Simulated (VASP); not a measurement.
Crystal: CoSi2.

```
CELL_PARAMETERS angstrom
0.00000 2.67800 2.67800
2.67800 0.00000 2.67800
2.67800 2.67800 0.00000
ATOMIC_POSITIONS crystal
Co 0.00000 0.00000 0.00000
Si 0.25000 0.25000 0.25000
Si 0.75000 0.75000 0.75000
```

- Program: VASP 6.6.1
- Task: relaxation of cell and atoms
- Functional: PBEsol
- Potentials or basis: VASP PAW PBE potentials, release 64 (Co, Si)
- Cutoff: 600 eV
- k mesh: 14 × 14 × 14
- Occupations: gaussian, width 0.1 eV
- Spin: no spin polarisation

At the start: pressure -4.5 GPa; volume 12.80 Å³/atom.

Problem. How do energy, volume and symmetry change on relaxing?

Solution. Over 3 steps the energy falls by 4.3 meV/atom and the volume is 12.50 Å³/atom (-2.4 %); space group Fm-3m (No. 225, to 0.1 Å) before and after.

Step by step:
```csv
step,energy change (eV),largest force (eV/Å),pressure (GPa),volume (Å³)
1,0.0000,0.0000,-4.49,38.41
2,0.0057,0.0000,5.84,36.45
3,-0.0130,0.0000,-0.05,37.51
```

Final structure:
```xyz
3
Lattice="0.0000 2.6568 2.6568 2.6568 0.0000 2.6568 2.6568 2.6568 0.0000" Properties=species:S:1:pos:R:3 pbc="T T T"
Co    0.0000    0.0000    0.0000
Si    1.3284    1.3284    1.3284
Si    3.9851    3.9851    3.9851
```

Caveat: the PAW data sets were made with another functional, which shifts forces and pressure a little; an odd number of electrons without spin polarisation forces a metal; a magnetic or distorted state may lie lower.

Run time: the PBEsol cell relaxation behind this (3 atoms in its input) took 4.1 min of wall time on one MPI rank of Intel Xeon 8259CL. Launch command: `mpirun -np 1 vasp_std > vasp.out`. The host was shared, so the time is rough.
